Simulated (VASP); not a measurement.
# AlN (P6_3mc) in VASP: notebook

The runs below take AlN through single point, with RPBE, BLYP, r2SCAN.

All numbers are computed with VASP 6.6.1; they aren't measurements. Logs are shortened: lines on timing, memory, paths and dates and some standing lists are left out, and cuts for length are marked.

### 1 The cell of the first run

It takes space group P6_3mc (No. 186, hexagonal). Conventional cell: a = 3.113 Å, b = 3.113 Å, c = 4.981 Å, α = 90.00°, β = 90.00°, γ = 120.00°. Within 2.5 Å of Al (site symmetry 3m) lie 4 N at 1.89 Å. N (site symmetry 3m) has 4 Al at 1.89 Å within 2.5 Å.

### 2 Single point, RPBE

The input, INCAR:

```
SYSTEM = AlN
PREC     = Accurate       ! precision mode
ENCUT    = 600            ! plane-wave cutoff, eV
EDIFF    = 1E-6           ! SCF threshold, eV
ISMEAR   = 0              ! smearing method
SIGMA    = 0.01           ! smearing width, eV
LREAL    = .FALSE.        ! projectors in reciprocal space
LASPH    = .TRUE.         ! aspherical terms in the spheres
NELM     = 120            ! most SCF steps
ALGO     = Normal         ! electronic algorithm
ISIF     = 2              ! what is computed and relaxed
LWAVE    = .FALSE.        ! write WAVECAR
LCHARG   = .TRUE.         ! write CHGCAR
GGA      = RP             ! functional
LELF     = .TRUE.         ! ELF
LVHAR    = .TRUE.       
NBANDS   = 16             ! bands
GGA_COMPAT= .FALSE.
```

The input, KPOINTS:

```
Automatic mesh
0
G
  12 12 4
  0 0 0
```

The input, POSCAR:

```
AlN
1.0
    3.1130000000      0.0000000000      0.0000000000
   -1.5565000000      2.6959370820      0.0000000000
    0.0000000000      0.0000000000      4.9810000000
Al N
2 2
Direct
    0.3333333333      0.6666666667      0.0000000000
    0.6666666667      0.3333333333      0.5000000000
    0.3333333333      0.6666666667      0.3800000000
    0.6666666667      0.3333333333      0.8800000000
```

Potentials or basis: VASP PAW PBE potentials, release 64 (Al, N).

Run with:

```bash
$ cat potpaw_PBE.64/Al/POTCAR potpaw_PBE.64/N/POTCAR > POTCAR
$ mpirun -np 1 vasp_std > vasp.out
```

OUTCAR:

```text
SYSTEM = AlN
   PREC = Accurate
   ENCUT = 600
   EDIFF = 1E-6
   ISMEAR = 0
   LREAL = .FALSE.
   LASPH = .TRUE.
   NELM = 120
   ISIF = 2
   GGA = RP

 ion  position               nearest neighbor table
   1  0.333  0.667  0.000-   3 1.89   4 1.89   4 1.89   4 1.89   2 3.07   2 3.07   2 3.07   2 3.07
                             2 3.07   2 3.07
   2  0.667  0.333  0.500-   4 1.89   3 1.89   3 1.89   3 1.89   1 3.07   1 3.07   1 3.07   1 3.07
                             1 3.07   1 3.07
   3  0.333  0.667  0.380-   1 1.89   2 1.89   2 1.89   2 1.89
   4  0.667  0.333  0.880-   2 1.89   1 1.89   1 1.89   1 1.89

  LATTYP: Found a hexagonal cell.
 ALAT       =     3.1130000000
 C/A-ratio  =     1.6000642467

  Lattice vectors:

 A1 = (   3.1130000000,   0.0000000000,   0.0000000000)
 A2 = (  -1.5565000000,   2.6959370820,   0.0000000000)
 A3 = (   0.0000000000,   0.0000000000,   4.9810000000)

Analysis of symmetry for initial positions (statically):
=====================================================================
 Subroutine PRICEL returns:
 Original cell was already a primitive cell.

 Routine SETGRP: Setting up the symmetry group for a
 hexagonal supercell.

 Subroutine GETGRP returns: Found 12 space group operations
 (whereof  6 operations were pure point group operations)
 out of a pool of 24 trial point group operations.

The static configuration has the point symmetry C_3v.
 The point group associated with its full space group is C_6v.

Analysis of symmetry for dynamics (positions and initial velocities):
=====================================================================
 Subroutine PRICEL returns:
 Original cell was already a primitive cell.

 Routine SETGRP: Setting up the symmetry group for a
 hexagonal supercell.

 Subroutine GETGRP returns: Found 12 space group operations
 (whereof  6 operations were pure point group operations)
 out of a pool of 24 trial point group operations.

The dynamic configuration has the point symmetry C_3v.
 The point group associated with its full space group is C_6v.

 Subroutine INISYM returns: Found 12 space group operations
 (whereof  6 operations are pure point group operations),
 and found     1 'primitive' translations

----------------------------------------------------------------------------------------

                                     Primitive cell

  volume of cell :      41.8028

  direct lattice vectors                    reciprocal lattice vectors
     3.113000000  0.000000000  0.000000000     0.321233537  0.185464269  0.000000000
    -1.556500000  2.695937082  0.000000000     0.000000000  0.370928538  0.000000000
     0.000000000  0.000000000  4.981000000     0.000000000  0.000000000  0.200762899

  length of vectors
     3.113000000  3.113000000  4.981000000     0.370928538  0.370928538  0.200762899

  position of ions in fractional coordinates (direct lattice)
     0.333333333  0.666666667  0.000000000
     0.666666667  0.333333333  0.500000000
     0.333333333  0.666666667  0.380000000
     0.666666667  0.333333333  0.880000000

  ion indices of the primitive-cell ions
   primitive index   ion index
                 1           1
                 2           2
                 3           3
                 4           4

----------------------------------------------------------------------------------------

 KPOINTS: Automatic mesh

Automatic generation of k-mesh.
 Grid dimensions read from file:
 generate k-points for:   12   12    4

 Generating k-lattice:

  Cartesian coordinates                     Fractional coordinates (reciprocal lattice)
     0.026769461  0.015455356  0.000000000     0.083333333  0.000000000  0.000000000
     0.000000000  0.030910711  0.000000000     0.000000000  0.083333333  0.000000000
     0.000000000  0.000000000  0.050190725     0.000000000  0.000000000  0.250000000

  Length of vectors
     0.030910711  0.030910711  0.050190725

  Shift w.r.t. Gamma in fractional coordinates (k-lattice)
     0.000000000  0.000000000  0.000000000

 Subroutine IBZKPT returns following result:
 ===========================================

 Found     57 irreducible k-points:

 Following reciprocal coordinates:
            Coordinates               Weight
  0.000000  0.000000  0.000000      1.000000
  0.083333  0.000000  0.000000      6.000000
  0.166667  0.000000  0.000000      6.000000
  0.250000  0.000000  0.000000      6.000000
  0.333333  0.000000  0.000000      6.000000
  0.416667  0.000000  0.000000      6.000000
[... 16 lines left out ...]
  0.250000  0.000000  0.250000     12.000000
  0.333333  0.000000  0.250000     12.000000
 [... further k-points ...]
   k-points           NKPTS =     57   k-points in BZ     NKDIM =     57   number of bands    NBANDS=     16
   number of dos      NEDOS =    301   number of ions     NIONS =      4
   total plane-waves  NPLWV =  31360
   dimension x,y,z NGX =    28 NGY =   28 NGZ =   40
   dimension x,y,z NGXF=    56 NGYF=   56 NGZF=   80
   ions per type =               2   2
   NGX,Y,Z   is equivalent  to a cutoff of  14.95, 14.95, 13.35 a.u.
   NGXF,Y,Z  is equivalent  to a cutoff of  29.91, 29.91, 26.70 a.u.
 SYSTEM =  AlN
   PREC   = accura    normal or accurate (medium, high low for compatibility)
   ISTART =      0    job   : 0-new  1-cont  2-samecut
   ICHARG =      2    charge: 1-file 2-atom 10-const
   ISPIN  =      1    spin polarized calculation?
   LNONCOLLINEAR =      F non collinear calculations
   LSORBIT =      F    spin-orbit coupling
   LASPH  =      T    aspherical Exc in radial PAW
   ENCUT  =  600.0 eV  44.10 Ry    6.64 a.u.   6.22  6.22  9.95*2*pi/ulx,y,z
   NELM   =    120;   NELMIN=  2; NELMDL= -5     # of ELM steps
   EDIFF  = 0.1E-05   stopping-criterion for ELM
   LREAL  =      F    real-space projection
   EDIFFG = 0.1E-04   stopping-criterion for IOM
   NSW    =      0    number of steps for IOM
   IBRION =     -1    ionic relax: 0-MD 1-quasi-New 2-CG
   NFREE  =      0    steps in history (QN), initial steepest desc. (CG)
   ISIF   =      2    stress and relaxation
   ISYM   =      2    0-nonsym 1-usesym 2-fastsym
   POTIM  = 0.5000    time-step for ionic-motion
   TEBEG  =    0.0;   TEEND  =   0.0 temperature during run
   PSTRESS=    0.0 pullay stress
   NELECT =      16.0000    total number of electrons
   NUPDOWN=      -1.0000    fix difference up-down
   EMIN   =  10.00;   EMAX   =-10.00  energy-range for DOS
   EFERMI =   0.00;   METHOD = LEGACY
   ISMEAR =     0;   SIGMA  =   0.01  broadening in eV -4-tet -1-fermi 0-gaus
   EFERMI_NEDOS =   21; number of points for ismear=-14 and -15
   IALGO  =     38    algorithm
   IMIX   =      4    mixing-type and parameters
     AMIX     =   0.40;   BMIX     =  1.00
     AMIX_MAG =   1.60;   BMIX_MAG =  1.00
  volume/ion in A,a.u.               =      10.45        70.52
  Fermi-wavevector in a.u.,A,eV,Ry     =   1.188629  2.246183 19.222843  1.412839
  Thomas-Fermi vector in A             =   2.324754
   LORBIT       =      0    0 simple, 1 ext, 2 COOP (PROOUT), +10 PAW based schemes
   GGA     = RP    functional components
   LHFCALC =     F    Hartree Fock is set to
   AEXX    =    0.0000 exact exchange contribution
   IVDW    =     0    specifies the selected vdW correction
   LEPSILON=     F    determine dielectric tensor
   LRPA    =     F    only Hartree local field effects (RPA)
 non-spin polarized calculation
 Gauss-broadening in eV      SIGMA  =   0.01
  energy-cutoff  :      600.00
  volume of cell :       41.80
 maximum number of plane-waves:      1412
 NGX is ok and might be reduce to    28

 number of electron      16.0000000 magnetization

 Free energy of the ion-electron system (eV)
  ---------------------------------------------------
  ext. energy  EPLUGINS =         0.00000000
  ---------------------------------------------------
  free energy    TOTEN  =       -28.32329582 eV

  energy without entropy =      -28.32329582  energy(sigma->0) =      -28.32329582

 E-fermi :   6.3343     XC(G=0): -10.7781

 val. band max:        6.2356212635   @ k =   0.0000   0.0000   0.0000
 cond. band min:      10.5056081859   @ k =   0.0000   0.0000   0.0000
 fundamental gap:      4.2699869224
 Fermi energy:         6.3342976381

 k-point     1 :       0.0000    0.0000    0.0000
  band No.  band energies     occupation
      1      -8.9665      2.00000
      2      -6.8456      2.00000
      3       0.2922      2.00000
      4       5.4059      2.00000
      5       5.4059      2.00000
      6       6.0547      2.00000
[... 8 lines left out ...]
     15      19.4974      0.00000
     16      19.4974      0.00000

 k-point     2 :       0.0833    0.0000    0.0000
  band No.  band energies     occupation
      1      -8.8789      2.00000
      2      -6.7964      2.00000
      3       0.3970      2.00000
      4       4.9967      2.00000
      5       5.2896      2.00000
      6       5.6423      2.00000
[... 8 lines left out ...]
     15      19.5586      0.00000
     16      19.5603      0.00000

 k-point     3 :       0.1667    0.0000    0.0000
  band No.  band energies     occupation
      1      -8.6236      2.00000
      2      -6.6620      2.00000
      3       0.7063      2.00000
      4       3.9971      2.00000
      5       4.7715      2.00000
      6       5.0164      2.00000
[... 8 lines left out ...]
     15      18.7257      0.00000
     16      19.0984      0.00000

 k-point     4 :       0.2500    0.0000    0.0000
  band No.  band energies     occupation
      1      -8.2267      2.00000
      2      -6.4847      2.00000
      3       1.2012      2.00000
      4       2.8305      2.00000
      5       3.8145      2.00000
      6       4.7026      2.00000
[... 8 lines left out ...]
     15      18.4850      0.00000
     16      19.6237      0.00000
[... 324 lines left out ...]
 k-point    22 :       0.1667    0.0000    0.2500
  band No.  band energies     occupation
      1      -8.4002      2.00000
      2      -7.0420      2.00000
      3       1.3410      2.00000
      4       4.0031      2.00000
      5       4.4100      2.00000
      6       5.1422      2.00000
[... 8 lines left out ...]
     15      18.8154      0.00000
     16      19.1852      0.00000

 k-point    23 :       0.2500    0.0000    0.2500
  band No.  band energies     occupation
      1      -8.0199      2.00000
      2      -6.8055      2.00000
      3       1.5089      2.00000
      4       3.0171      2.00000
      5       3.6259      2.00000
      6       4.8489      2.00000
[... 8 lines left out ...]
     15      18.7463      0.00000
     16      19.6851      0.00000

 k-point    24 :       0.3333    0.0000    0.2500
  band No.  band energies     occupation
      1      -7.5616      2.00000
      2      -6.5742      2.00000
      3       1.2888      2.00000
      4       2.2268      2.00000
      5       3.2790      2.00000
      6       4.5902      2.00000
[... 8 lines left out ...]
     15      18.7415      0.00000
     16      20.4988      0.00000

 [... further k-points ...]
[... 5 lines left out ...]
  --------------------------------------------------------------------------------------
  -------------------------------------------------------------------------------------
  Total        1.5969692      1.5969692      1.9955624      0.0000000      0.0000000     -0.0000000
  in kB       61.2070870     61.2070870     76.4839786      0.0000000      0.0000000     -0.0000000
  external PRESSURE =      66.2993842 kB  Pullay stress =       0.0000000 kB

 VOLUME and BASIS-vectors are now :
 -----------------------------------------------------------------------------
  energy-cutoff  :      600.00
  volume of cell :       41.80
      direct lattice vectors                 reciprocal lattice vectors
     3.113000000  0.000000000  0.000000000     0.321233537  0.185464269  0.000000000
    -1.556500000  2.695937082  0.000000000     0.000000000  0.370928538  0.000000000
     0.000000000  0.000000000  4.981000000     0.000000000  0.000000000  0.200762899

 POSITION                                       TOTAL-FORCE (eV/Angst)
 -----------------------------------------------------------------------------------
     -0.00000      1.79729      0.00000        -0.000000     -0.000000     -0.136343
      1.55650      0.89865      2.49050        -0.000000     -0.000000     -0.136343
     -0.00000      1.79729      1.89278        -0.000000     -0.000000      0.136343
      1.55650      0.89865      4.38328         0.000000      0.000000      0.136343
 -----------------------------------------------------------------------------------
    total drift:                               -0.000000      0.000000      0.000279

  FREE ENERGIE OF THE ION-ELECTRON SYSTEM (eV)
  ---------------------------------------------------
  free  energy   TOTEN  =       -28.3232958181 eV

  energy  without entropy=      -28.3232958181  energy(sigma->0) =      -28.32329582
```

Wall time 79 s (1 thread of Intel Xeon 8259CL, shared host); peak memory 0.19 GiB.

What came out:

| Property | Result |
| --- | --- |
| Free energy | -28.3233 eV |
| Pressure | 6.6 GPa |
| Largest force | 0.136 eV/Å |
| Band gap on the k mesh | 4.27 eV |

Forces in eV/Å, atoms in the order of the input:
```
Al   0.000  0.000 -0.136
Al   0.000  0.000 -0.136
N    0.000  0.000  0.136
N    0.000  0.000  0.136
```

Stress tensor (GPa, compression positive):
```
6.12 0.00 0.00
0.00 6.12 0.00
0.00 0.00 7.65
```

Levels at points of the mesh, in eV from the valence-band top:
```csv
k point,band 5,band 6,band 7,band 8,band 9,band 10,band 11,band 12
"(0.00, 0.00, 0.00)",-0.83,-0.18,-0.18,0.00,4.27,6.76,10.70,11.26
"(0.50, 0.00, 0.00)",-3.31,-2.05,-1.75,-0.66,5.88,5.91,8.29,10.38
"(0.00, 0.00, 0.50)",-0.51,-0.51,-0.51,-0.51,6.53,6.53,10.44,10.44
"(0.50, 0.00, 0.50)",-1.43,-1.43,-1.34,-1.34,5.40,5.40,9.38,9.38
```

Caveat: the cell stands under pressure; the PAW data sets were made with another functional, which shifts forces and pressure a little. A k mesh can miss the band edges.

### 3 Single point, BLYP

The input, INCAR:

```
PREC = Accurate
ENCUT = 600
EDIFF = 1E-6
ISMEAR = 0
SIGMA = 0.01
LREAL = False
LASPH = True
NELM = 120
ALGO = Normal
ISIF = 2
LWAVE = False
LCHARG = False
GGA = B5
ALDAX = 1.0
AGGAX = 1.0
AGGAC = 1.0
ALDAC = 0.0
NBANDS = 16
GGA_COMPAT = False
```

The input, KPOINTS:

```
Automatic mesh
0
Gamma
  12 12 4
```

POSCAR is that of step 2.

Potentials or basis: VASP PAW PBE potentials, release 64 (Al, N).

Run with:

```bash
$ cat potpaw_PBE.64/Al/POTCAR potpaw_PBE.64/N/POTCAR > POTCAR
$ mpirun -np 1 vasp_std > vasp.out
```

Wall time 84 s (1 thread of Intel Xeon 8259CL, shared host); peak memory 0.19 GiB.

The run converged. Its results:

```
Free energy            : -27.8526 eV
Pressure               : 6.9 GPa
Largest force          : 0.115 eV/Å
Band gap on the k mesh : 4.50 eV
```

Forces on the atoms (eV/Å):
```
Al   0.000  0.000 -0.115
Al   0.000  0.000 -0.115
N    0.000  0.000  0.115
N    0.000  0.000  0.115
```

Stress tensor (GPa, compression positive):
```
6.19 0.00 0.00
0.00 6.19 0.00
0.00 0.00 8.33
```

Levels at points of the mesh, in eV from the valence-band top:
```
           k point  band 5  band 6  band 7  band 8  band 9  band 10  band 11  band 12
(0.00, 0.00, 0.00)   -0.82   -0.18   -0.18    0.00    4.50     6.84    10.84    11.28
(0.50, 0.00, 0.00)   -3.26   -2.03   -1.71   -0.65    6.09     6.10     8.38    10.51
(0.00, 0.00, 0.50)   -0.51   -0.51   -0.51   -0.51    6.68     6.68    10.52    10.52
(0.50, 0.00, 0.50)   -1.41   -1.41   -1.32   -1.32    5.61     5.61     9.47     9.47
```

Caveat: the cell stands under pressure; the PAW data sets were made with another functional, which shifts forces and pressure a little. A hybrid or GW would open this gap; BLYP tends to underestimate it.

### 4 Single point, r2SCAN

POSCAR is that of step 3.

The input, INCAR.step1:

```
SYSTEM = AlN
PREC = Accurate
ENCUT = 660
ISMEAR = 0
SIGMA = 0.01
LREAL = .FALSE.
LASPH = .TRUE.
NELM = 120
NBANDS = 16
GGA = PE
ALGO = Normal
EDIFF = 1E-5
LWAVE = .TRUE.
LCHARG = .FALSE.
GGA_COMPAT = .FALSE.
```

The input, INCAR.step2:

```
SYSTEM = AlN
PREC = Accurate
ENCUT = 660
EDIFF = 1E-6
ISMEAR = 0
SIGMA = 0.01
LREAL = .FALSE.
LASPH = .TRUE.
NELM = 120
ALGO = Normal
ISIF = 2
LWAVE = .FALSE.
LCHARG = .TRUE.
METAGGA = R2SCAN
LMIXTAU = .TRUE.
LELF = .TRUE.
LVHAR = .TRUE.
NBANDS = 16
ISTART = 1
GGA_COMPAT = .FALSE.
```

The input, KPOINTS:

```
regular mesh
0
G
  12 12 4
  0 0 0
```

Run with:

```bash
$ cat potpaw_PBE.64/Al/POTCAR potpaw_PBE.64/N/POTCAR > POTCAR
$ cp INCAR.step1 INCAR
$ mpirun -np 1 vasp_std > vasp.out
$ cp INCAR.step2 INCAR
$ mpirun -np 1 vasp_std > vasp.out
```

Wall time 5.1 min (1 thread of Intel Xeon 8259CL, shared host); peak memory 0.21 GiB.

It converged, with:

```
Free energy            : -38.4524 eV
Pressure               : -1.3 GPa
Largest force          : 0.121 eV/Å
Band gap on the k mesh : 4.90 eV
```

Forces on the atoms (eV/Å):
```
Al   0.000  0.000 -0.121
Al   0.000  0.000 -0.121
N    0.000  0.000  0.121
N    0.000  0.000  0.121
```

Stress tensor (GPa, compression positive):
```
-1.88  0.00  0.00
 0.00 -1.88  0.00
 0.00  0.00 -0.09
```

Levels at points of the mesh, in eV from the valence-band top:
```
           k point  band 4  band 5  band 6  band 7  band 8  band 9  band 10  band 11  band 12  band 13
(0.00, 0.00, 0.00)   -0.86   -0.86   -0.19   -0.19    0.00    4.90     7.50    11.58    12.02    12.02
(0.50, 0.00, 0.00)   -4.18   -3.37   -2.11   -1.76   -0.67    6.46     6.55     9.03    11.25    11.70
(0.00, 0.00, 0.50)   -3.35   -0.53   -0.53   -0.53   -0.53    7.22     7.22    11.30    11.30    12.33
(0.50, 0.00, 0.50)   -5.62   -1.47   -1.47   -1.37   -1.37    6.00     6.00    10.16    10.16    12.91
```

Caveat: the PAW data sets were made with another functional, which shifts forces and pressure a little.

### 5 Overview

| level | cutoff (eV) | gap on the mesh (eV) | pressure (GPa) | largest force (eV/Å) |
| --- | --- | --- | --- | --- |
| RPBE | 600 | 4.27 | 6.6 | 0.14 |
| BLYP | 600 | 4.50 | 6.9 | 0.11 |
| r2SCAN | 660 | 4.90 | -1.3 | 0.12 |

Alike in all rows: task single point; potentials or basis VASP PAW PBE potentials, release 64 (Al, N); no spin polarisation; cell as given; k mesh 12 × 12 × 4; smearing gaussian 0.01 eV.

On the cell as given the gap runs from 4.27 eV (RPBE) to 4.90 eV (r2SCAN). The pressure there spans -1.3 GPa (r2SCAN) to 6.9 GPa (BLYP); a positive pressure means that this level wants a larger cell, a negative one a smaller.

Caveats: the PAW data sets were made with another functional, which shifts forces and pressure a little; the cell stands under pressure (at least some runs).

Total energies depend on the potentials used, so only differences within one code and one set of settings carry meaning.
